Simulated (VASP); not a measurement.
# SnTe (Fm-3m) in VASP: single point with PBEsol

Aim: the single point of SnTe with PBEsol.

Program: VASP 6.6.1. These are calculated values, not measurements. Logs are shortened: lines on timing, memory, paths and dates and some standing lists are left out, and cuts for length are marked.

### Step 1. The cell of the first run

Symmetry: Fm-3m, No. 225, cubic system. The conventional cell has a = 6.300 Å, b = 6.300 Å, c = 6.300 Å, α = 90.00°, β = 90.00°, γ = 90.00°. Sn (site symmetry m-3m) has 6 Te at 3.15 Å within 4.1 Å. Within 4.1 Å of Te (site symmetry m-3m) lie 6 Sn at 3.15 Å.

### Step 2. Single point, PBEsol

Contents of INCAR:

```
PREC = Accurate
ENCUT = 500
EDIFF = 1E-6
ISMEAR = 0
SIGMA = 0.1
LREAL = F
LASPH = T
NELM = 120
ALGO = Normal
ISIF = 2
LWAVE = F
LCHARG = F
GGA = PS
NBANDS = 17
GGA_COMPAT = F
```

Contents of KPOINTS:

```
Automatic mesh
0
Gamma
  6 6 6
```

Contents of POSCAR:

```
SnTe
1.0
    0.0000000000      3.1500000000      3.1500000000
    3.1500000000      0.0000000000      3.1500000000
    3.1500000000      3.1500000000      0.0000000000
Sn Te
1 1
Direct
    0.0000000000      0.0000000000      0.0000000000
    0.5000000000      0.5000000000      0.5000000000
```

Potentials or basis: VASP PAW PBE potentials, release 64 (Sn_d, Te).

Command:

```sh
$ cat potpaw_PBE.64/Sn_d/POTCAR potpaw_PBE.64/Te/POTCAR > POTCAR
$ mpirun -np 1 vasp_std > vasp.out
```

OUTCAR:

```text
PREC = Accurate
   ENCUT = 500
   EDIFF = 1E-6
   ISMEAR = 0
   LREAL = F
   LASPH = T
   NELM = 120
   ISIF = 2
   GGA = PS

 ion  position               nearest neighbor table
   1  0.000  0.000  0.000-   2 3.15   2 3.15   2 3.15   2 3.15   2 3.15   2 3.15
   2  0.500  0.500  0.500-   1 3.15   1 3.15   1 3.15   1 3.15   1 3.15   1 3.15

  LATTYP: Found a face centered cubic cell.
 ALAT       =     6.3000000000

  Lattice vectors:

 A1 = (   0.0000000000,   3.1500000000,   3.1500000000)
 A2 = (   3.1500000000,   0.0000000000,   3.1500000000)
 A3 = (   3.1500000000,   3.1500000000,   0.0000000000)

Analysis of symmetry for initial positions (statically):
=====================================================================
 Subroutine PRICEL returns:
 Original cell was already a primitive cell.

 Routine SETGRP: Setting up the symmetry group for a
 face centered cubic supercell.

 Subroutine GETGRP returns: Found 48 space group operations
 (whereof 48 operations were pure point group operations)
 out of a pool of 48 trial point group operations.

The static configuration has the point symmetry O_h .

Analysis of symmetry for dynamics (positions and initial velocities):
=====================================================================
 Subroutine PRICEL returns:
 Original cell was already a primitive cell.

 Routine SETGRP: Setting up the symmetry group for a
 face centered cubic supercell.

 Subroutine GETGRP returns: Found 48 space group operations
 (whereof 48 operations were pure point group operations)
 out of a pool of 48 trial point group operations.

The dynamic configuration has the point symmetry O_h .

 Subroutine INISYM returns: Found 48 space group operations
 (whereof 48 operations are pure point group operations),
 and found     1 'primitive' translations

----------------------------------------------------------------------------------------

                                     Primitive cell

  volume of cell :      62.5117

  direct lattice vectors                    reciprocal lattice vectors
     0.000000000  3.150000000  3.150000000    -0.158730159  0.158730159  0.158730159
     3.150000000  0.000000000  3.150000000     0.158730159 -0.158730159  0.158730159
     3.150000000  3.150000000  0.000000000     0.158730159  0.158730159 -0.158730159

  length of vectors
     4.454772721  4.454772721  4.454772721     0.274928700  0.274928700  0.274928700

  position of ions in fractional coordinates (direct lattice)
     0.000000000  0.000000000  0.000000000
     0.500000000  0.500000000  0.500000000

  ion indices of the primitive-cell ions
   primitive index   ion index
                 1           1
                 2           2

----------------------------------------------------------------------------------------

 KPOINTS: Automatic mesh

Automatic generation of k-mesh.
 Grid dimensions read from file:
 generate k-points for:    6    6    6

 Generating k-lattice:

  Cartesian coordinates                     Fractional coordinates (reciprocal lattice)
    -0.026455026  0.026455026  0.026455026     0.166666667  0.000000000  0.000000000
     0.026455026 -0.026455026  0.026455026     0.000000000  0.166666667  0.000000000
     0.026455026  0.026455026 -0.026455026     0.000000000  0.000000000  0.166666667

  Length of vectors
     0.045821450  0.045821450  0.045821450

  Shift w.r.t. Gamma in fractional coordinates (k-lattice)
     0.000000000  0.000000000  0.000000000

 Subroutine IBZKPT returns following result:
 ===========================================

 Found     16 irreducible k-points:

 Following reciprocal coordinates:
            Coordinates               Weight
  0.000000  0.000000  0.000000      1.000000
  0.166667  0.000000  0.000000      8.000000
  0.333333  0.000000  0.000000      8.000000
  0.500000  0.000000  0.000000      4.000000
  0.166667  0.166667  0.000000      6.000000
  0.333333  0.166667  0.000000     24.000000
[... 8 lines left out ...]
 -0.333333  0.333333  0.166667     24.000000
 -0.333333  0.500000  0.166667     12.000000
   k-points           NKPTS =     16   k-points in BZ     NKDIM =     16   number of bands    NBANDS=     17
   number of dos      NEDOS =    301   number of ions     NIONS =      2
   total plane-waves  NPLWV =  32768
   dimension x,y,z NGX =    32 NGY =   32 NGZ =   32
   dimension x,y,z NGXF=    64 NGYF=   64 NGZF=   64
   ions per type =               1   1
   NGX,Y,Z   is equivalent  to a cutoff of  11.94, 11.94, 11.94 a.u.
   NGXF,Y,Z  is equivalent  to a cutoff of  23.88, 23.88, 23.88 a.u.
 SYSTEM =  unknown system
   PREC   = accura    normal or accurate (medium, high low for compatibility)
   ISTART =      0    job   : 0-new  1-cont  2-samecut
   ICHARG =      2    charge: 1-file 2-atom 10-const
   ISPIN  =      1    spin polarized calculation?
   LNONCOLLINEAR =      F non collinear calculations
   LSORBIT =      F    spin-orbit coupling
   LASPH  =      T    aspherical Exc in radial PAW
   ENCUT  =  500.0 eV  36.75 Ry    6.06 a.u.   8.12  8.12  8.12*2*pi/ulx,y,z
   NELM   =    120;   NELMIN=  2; NELMDL= -5     # of ELM steps
   EDIFF  = 0.1E-05   stopping-criterion for ELM
   LREAL  =      F    real-space projection
   EDIFFG = 0.1E-04   stopping-criterion for IOM
   NSW    =      0    number of steps for IOM
   IBRION =     -1    ionic relax: 0-MD 1-quasi-New 2-CG
   NFREE  =      0    steps in history (QN), initial steepest desc. (CG)
   ISIF   =      2    stress and relaxation
   ISYM   =      2    0-nonsym 1-usesym 2-fastsym
   POTIM  = 0.5000    time-step for ionic-motion
   TEBEG  =    0.0;   TEEND  =   0.0 temperature during run
   PSTRESS=    0.0 pullay stress
   NELECT =      20.0000    total number of electrons
   NUPDOWN=      -1.0000    fix difference up-down
   EMIN   =  10.00;   EMAX   =-10.00  energy-range for DOS
   EFERMI =   0.00;   METHOD = LEGACY
   ISMEAR =     0;   SIGMA  =   0.10  broadening in eV -4-tet -1-fermi 0-gaus
   EFERMI_NEDOS =   21; number of points for ismear=-14 and -15
   IALGO  =     38    algorithm
   IMIX   =      4    mixing-type and parameters
     AMIX     =   0.40;   BMIX     =  1.00
     AMIX_MAG =   1.60;   BMIX_MAG =  1.00
  volume/ion in A,a.u.               =      31.26       210.93
  Fermi-wavevector in a.u.,A,eV,Ry     =   1.119690  2.115906 17.057687  1.253705
  Thomas-Fermi vector in A             =   2.256330
   LORBIT       =      0    0 simple, 1 ext, 2 COOP (PROOUT), +10 PAW based schemes
   GGA     = PS    functional components
   LHFCALC =     F    Hartree Fock is set to
   AEXX    =    0.0000 exact exchange contribution
   IVDW    =     0    specifies the selected vdW correction
   LEPSILON=     F    determine dielectric tensor
   LRPA    =     F    only Hartree local field effects (RPA)
 non-spin polarized calculation
 Gauss-broadening in eV      SIGMA  =   0.10
  energy-cutoff  :      500.00
  volume of cell :       62.51
 maximum number of plane-waves:      1600
   NGX = 17   NGY = 17   NGZ = 17

 number of electron      20.0000011 magnetization

 Free energy of the ion-electron system (eV)
  ---------------------------------------------------
  ext. energy  EPLUGINS =         0.00000000
  ---------------------------------------------------
  free energy    TOTEN  =        -8.34096150 eV

  energy without entropy =       -8.33972252  energy(sigma->0) =       -8.34034201

 E-fermi :   6.8307     XC(G=0):  -9.6602

 val. band max:        6.7583711180   @ k =   0.5000   0.0000   0.0000
 cond. band min:       6.9029708062   @ k =   0.5000   0.0000   0.0000
 fundamental gap:      0.1445996881
 Fermi energy:         6.8306703427

 k-point     1 :       0.0000    0.0000    0.0000
  band No.  band energies     occupation
      1     -14.9843      2.00000
      2     -14.9843      2.00000
      3     -14.9769      2.00000
      4     -14.9769      2.00000
      5     -14.9769      2.00000
      6      -6.0150      2.00000
[... 9 lines left out ...]
     16      11.5261      0.00000
     17      13.4952      0.00000

 k-point     2 :       0.1667    0.0000    0.0000
  band No.  band energies     occupation
      1     -14.9853      2.00000
      2     -14.9853      2.00000
      3     -14.9765      2.00000
      4     -14.9753      2.00000
      5     -14.9753      2.00000
      6      -5.7826      2.00000
[... 9 lines left out ...]
     16      12.0877      0.00000
     17      15.2537      0.00000

 k-point     3 :       0.3333    0.0000    0.0000
  band No.  band energies     occupation
      1     -14.9881      2.00000
      2     -14.9881      2.00000
      3     -14.9757      2.00000
      4     -14.9717      2.00000
      5     -14.9717      2.00000
      6      -5.1770      2.00000
[... 9 lines left out ...]
     16      13.6163      0.00000
     17      17.4227      0.00000

 k-point     4 :       0.5000    0.0000    0.0000
  band No.  band energies     occupation
      1     -14.9895      2.00000
      2     -14.9895      2.00000
      3     -14.9753      2.00000
      4     -14.9698      2.00000
      5     -14.9698      2.00000
      6      -4.7256      2.00000
[... 9 lines left out ...]
     16      15.6508      0.00000
     17      15.6508      0.00000
[... 183 lines left out ...]
      1     -14.9943      2.00000
      2     -14.9844      2.00000
      3     -14.9766      2.00000
      4     -14.9703      2.00000
      5     -14.9688      2.00000
      6      -4.7488      2.00000
[... 9 lines left out ...]
     16      15.1466      0.00000
     17      15.8276      0.00000

 k-point    15 :      -0.3333    0.3333    0.1667
  band No.  band energies     occupation
      1     -14.9947      2.00000
      2     -14.9855      2.00000
      3     -14.9736      2.00000
      4     -14.9726      2.00000
      5     -14.9672      2.00000
      6      -4.4400      2.00000
[... 9 lines left out ...]
     16      16.6643      0.00000
     17      16.7387      0.00000

 k-point    16 :      -0.3333    0.5000    0.1667
  band No.  band energies     occupation
      1     -14.9983      2.00000
      2     -14.9828      2.00000
      3     -14.9772      2.00000
      4     -14.9697      2.00000
      5     -14.9658      2.00000
      6      -4.3551      2.00000
[... 9 lines left out ...]
     16      16.9064      0.00000
     17      17.9991      0.00000

------------------------ aborting loop because EDIFF is reached ----------------------------------------

  FORCE on cell =-STRESS in cart. coord.  units (eV):
  Direction    XX          YY          ZZ          XY          YZ          ZX
  --------------------------------------------------------------------------------------
  -------------------------------------------------------------------------------------
  Total       -0.1190369     -0.1190369     -0.1190369      0.0000000     -0.0000000      0.0000000
  in kB       -3.0509185     -3.0509185     -3.0509185      0.0000000     -0.0000000      0.0000000
  external PRESSURE =      -3.0509185 kB  Pullay stress =       0.0000000 kB

 VOLUME and BASIS-vectors are now :
 -----------------------------------------------------------------------------
  energy-cutoff  :      500.00
  volume of cell :       62.51
      direct lattice vectors                 reciprocal lattice vectors
     0.000000000  3.150000000  3.150000000    -0.158730159  0.158730159  0.158730159
     3.150000000  0.000000000  3.150000000     0.158730159 -0.158730159  0.158730159
     3.150000000  3.150000000  0.000000000     0.158730159  0.158730159 -0.158730159

 POSITION                                       TOTAL-FORCE (eV/Angst)
 -----------------------------------------------------------------------------------
      0.00000      0.00000      0.00000         0.000000      0.000000     -0.000000
      3.15000      3.15000      3.15000        -0.000000      0.000000      0.000000
 -----------------------------------------------------------------------------------
    total drift:                                0.000000     -0.000000     -0.000000

  FREE ENERGIE OF THE ION-ELECTRON SYSTEM (eV)
  ---------------------------------------------------
  free  energy   TOTEN  =        -8.3409614970 eV

  energy  without entropy=       -8.3397225223  energy(sigma->0) =       -8.34034201
```

It took 16 s on 1 thread of Intel Xeon 8481C, shared host; peak memory 0.18 GiB.

Results:

```yaml
Free_energy: -8.3410 eV
Pressure: -0.3 GPa
Band_gap_on_the_k_mesh: 0.14 eV
```

Caveat: semilocal functionals underestimate gaps, and a narrow one can read as zero; the PAW data sets were made with another functional, which shifts forces and pressure a little; spin-orbit coupling is left out, which moves the levels of the heavy elements. A k mesh can miss the band edges.
